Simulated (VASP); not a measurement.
The system is MnO.

```
Mn O
1.0
     0.00000    2.22300    2.22300
     2.22300    0.00000    2.22300
     2.22300    2.22300    0.00000
Mn O
1 1
Direct
  0.00000 0.00000 0.00000
  0.50000 0.50000 0.50000
```

Base run:

| Property | Result |
| --- | --- |
| Program | VASP 6.6.1 |
| Functional | PBEsol |
| Potentials or basis | VASP PAW PBE potentials, release 64 (Mn_pv, O) |
| Cutoff | 600 eV |
| k mesh | 9 × 9 × 9 |
| Occupations | methfessel-paxton, width 0.1 eV |
| Spin | collinear spin, ferromagnetic start |
| Starting moments | [4.0, 0.0] μB |
| Hubbard terms | Mn d U = 5.0 eV |

Its results: band gap on the k mesh 0.37 eV (least direct gap 2.59 eV); pressure 1.5 GPa; net moment 5.00 μB per cell; site moments Mn +4.65; O +0.13 μB.

Q: The run is repeated on the same cell with these changes: hubbard terms from Mn d U = 5.0 eV to Mn d U = 3.0 eV. What comes out?

A: Band gap on the k mesh zero (filled and empty bands overlap); pressure 0.4 GPa; net moment 5.00 μB per cell; site moments Mn +4.58; O +0.17 μB.

Caveats: the PAW data sets were made with another functional, which shifts forces and pressure a little; a cell with one magnetic atom can't hold antiferromagnetic order, which such compounds often take; an odd mesh through Γ misses points on the zone boundary, where band edges can lie (at least some runs).

Time and hardware: of two timed runs behind this (PBEsol+U single point; inputs of 2 atoms), the shorter needed 50 s of wall time and the longer 53 s, on one MPI rank of Intel Xeon 8481C. Launch command: `mpirun -np 1 vasp_std > vasp.out`. The hosts were shared with other jobs, which can slow a run.
